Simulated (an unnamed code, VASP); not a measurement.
Two plane-wave programs on LiH

INCAR

```
PREC = Accurate
ENCUT = 520
EDIFF = 1E-6
ISMEAR = 0
SIGMA = 0.05
LREAL = F
LASPH = T
NELM = 100
ALGO = Normal
ISIF = 2
LWAVE = F
LCHARG = T
GGA = PS
LELF = T
LVHAR = T
NBANDS = 24
```

Contents of KPOINTS:

```
regular mesh
0
Gamma
  9 9 2
```

The input POSCAR:

```
LiH
1.0
    1.9895719486     -1.9895719486      0.0000000000
    1.9895719486      0.0000000000     -1.9895719486
   10.5563640056     10.5563640056     10.5563640056
Li H
6 6
Direct
    1.0000000000      0.0000000000      0.2827069928
    0.3333333333      0.3333333333      0.1570594404
    0.6666666667      0.6666666667      0.4083545451
    1.0000000000      1.0000000000      0.6596496498
    0.3333333333      0.3333333333      0.5340020975
    0.6666666667      0.6666666667      0.0314118881
    0.6666666667      0.6666666667      0.2198832166
    0.0000000000      0.0000000000      0.0942356643
    0.3333333333      0.3333333333      0.3455307690
    0.6666666667      0.6666666667      0.5968258737
    1.0000000000      1.0000000000      0.4711783213
    0.3333333333      0.3333333333      0.7224734260
```

Input for the unnamed code:

```yaml
crystal:
  lattice:
    - [1.9895719486, -1.9895719486, 0.0]
    - [1.9895719486, 0.0, -1.9895719486]
    - [10.5563640056, 10.5563640056, 10.5563640056]
  atoms:
    - { symbol: Li, position: [1.0, 0.0, 0.2827069928] }
    - { symbol: Li, position: [0.3333333333, 0.3333333333, 0.1570594404] }
    - { symbol: Li, position: [0.6666666667, 0.6666666667, 0.4083545451] }
    - { symbol: Li, position: [1.0, 1.0, 0.6596496498] }
    - { symbol: Li, position: [0.3333333333, 0.3333333333, 0.5340020975] }
    - { symbol: Li, position: [0.6666666667, 0.6666666667, 0.0314118881] }
    - { symbol: H, position: [0.6666666667, 0.6666666667, 0.2198832166] }
    - { symbol: H, position: [0.0, 0.0, 0.0942356643] }
    - { symbol: H, position: [0.3333333333, 0.3333333333, 0.345530769] }
    - { symbol: H, position: [0.6666666667, 0.6666666667, 0.5968258737] }
    - { symbol: H, position: [1.0, 1.0, 0.4711783213] }
    - { symbol: H, position: [0.3333333333, 0.3333333333, 0.722473426] }
basis:
  ecutwfc: 420
kpoints:
  mp_grid: { grid: [9, 9, 2] }
hamiltonian:
  xc: pbesol
scf:
  occupations: { method: gaussian, width: 0.05 }
output:
  forces: true
  stress: true
  eigenvalues: true
```

Alike in both runs: task single point; functional PBEsol; k mesh 9 × 9 × 2; occupations gaussian, width 0.05 eV; no spin polarisation.

```csv
,VASP,unnamed code
version,VASP 6.6.1,unnamed code
potentials or method,"VASP PAW PBE potentials, release 64 (Li_sv, H)","scalar-relativistic, plane waves, PAW"
plane-wave cutoff (eV),520,420
valence electrons in the cell,24,24
```

```tsv
	VASP	unnamed code	unnamed code less VASP
gap on the k mesh at the Fermi level (eV)	none	none	-
rms of the force components (eV/Å)	0.175	0.175	+0.0002
```

VASP's potentials were made for PBE, not for PBEsol. Atom by atom the forces differ by 0.001 eV/Å (rms over components). A gap of «none» marks a metal or a gap that the smearing closes.

Noted on VASP's run: the cutoff is under 1.25 times that of the potentials, so the pressure is a little rough.

Run times:

|  | unnamed code | VASP |
| --- | --- | --- |
| wall time | 5 s | not given |
| run on | 2 threads | 1 core |
| processor | Intel Xeon at 2.6 GHz (Ice Lake) | Intel Xeon Platinum 8488C (Sapphire Rapids) |
| launch command | `dft run input.yaml --threads 2 --pin off --max-ram 5120MiB --backend cpu --events-out ev --progress --plain --runs-dir out` | `mpirun -np 1 vasp_std > vasp.out` |

Each run was timed once on a shared host, so it is rough. A run may also have computed things that aren't shown. The unnamed code was a development build. These times show the scale of the cost.
